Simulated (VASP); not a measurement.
Wanted: the native input for a VASP 6.6.1 run.

```yaml
Task: single point
Functional: LDA
Potentials_or_basis: VASP PAW LDA potentials, release 64 (Pt)
Cutoff: 500 eV
k_mesh: 12 × 12 × 6
Occupations: methfessel-paxton, width 0.05 eV
Spin: no spin polarisation
Dipole_correction: no
Further_INCAR_settings: ALGO = Normal; EDIFF = 1e-06; NBANDS = 17
```

The structure of Pt lies in POSCAR:

```
Pt
1.0
    2.7969943337      0.0000000000      0.0000000000
   -1.3984971669      2.4222681388      0.0000000000
    0.0000000000      0.0000000000      4.8551956265
Pt
2
Direct
    0.6666666667      0.3333333333      0.7500000000
    0.3333333333      0.6666666667      0.2500000000
```

This isn't the form of Pt at room conditions, which is fcc.

These files were run (other wordings do the same):

INCAR

```
PREC     = Accurate       # precision mode
ENCUT    = 500            # plane-wave cutoff, eV
EDIFF    = 1E-6           # SCF threshold, eV
ISMEAR   = 1              # smearing method
SIGMA    = 0.05           # smearing width, eV
LREAL    = F              # projectors in reciprocal space
LASPH    = T              # aspherical terms in the spheres
NELM     = 120            # most SCF steps
ALGO     = Normal         # electronic algorithm
ISIF     = 2              # what is computed and relaxed
LWAVE    = F              # write WAVECAR
LCHARG   = F              # write CHGCAR
NBANDS   = 17             # bands
GGA_COMPAT= F
```

KPOINTS

```
regular mesh
0
Gamma
  12 12 6
```

Potentials or basis: VASP PAW LDA potentials, release 64 (Pt).

Command:

```sh
$ cat potpaw_LDA.64/Pt/POTCAR > POTCAR
$ mpirun -np 1 vasp_std > vasp.out
```

It gave:

```json
{
 "Pressure": "-22.8 GPa",
 "Band gap on the k mesh": "zero (bands 10 and 11 overlap by 1.18 eV)"
}
```

Caveat: the cell stands under tension; spin-orbit coupling is left out, which moves the levels of the heavy elements.

Run time: 30 s on 1 thread of Intel Xeon 8481C, with other jobs on the host, peak memory 0.15 GiB.
